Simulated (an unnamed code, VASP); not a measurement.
Two plane-wave programs on TiPt3

```
Ti Pt
1.0
     3.86781    0.00000    0.00000
     0.00000    3.86781    0.00000
     0.00000    0.00000    3.86781
Ti Pt
1 3
Cartesian
  0.0000 0.0000 0.0000
  0.0000 1.9339 1.9339
  1.9339 0.0000 1.9339
  1.9339 1.9339 0.0000
```

Alike in both runs: functional r2SCAN; k mesh 9 × 9 × 9; occupations fermi-dirac, width 0.1 eV; no spin polarisation.

The unnamed code relaxed the structure, and its values are those at the end. VASP's run is a single point on that final structure, the one shown.

|  | VASP | unnamed code |
| --- | --- | --- |
| version | VASP 6.6.1 | unnamed code |
| potentials or method | VASP PAW PBE potentials, release 64 (Ti_sv, Pt_sv_GW) | PAW plane waves |
| plane-wave cutoff (eV) | 630 | 500 |
| valence electrons in the cell | 66 | 66 |

|  | VASP | unnamed code | unnamed code less VASP |
| --- | --- | --- | --- |
| pressure (GPa) | 11.4 | 11.6 | +0.27 |

VASP's potentials were made for PBE, not for r2SCAN. The unnamed code's warnings: stress scf threshold loose.

Neither program's run includes spin-orbit coupling.

How long it took:

|  | unnamed code | VASP |
| --- | --- | --- |
| wall time | 16 s | not given |
| run on | 2 threads | 1 core |
| processor | Arm Neoverse V1 | Intel Xeon Platinum 8259CL (Skylake/Cascade Lake) |
| launch command | `dft run input.yaml --threads 2 --pin off --max-ram 5632MiB --backend cpu --events-out ev --progress --plain --runs-dir out` | `mpirun -np 1 vasp_std > vasp.out` |

Each run was timed once on a host shared with other jobs, which can slow it. The unnamed code's time covers its whole relaxation. The unnamed code was a development build.
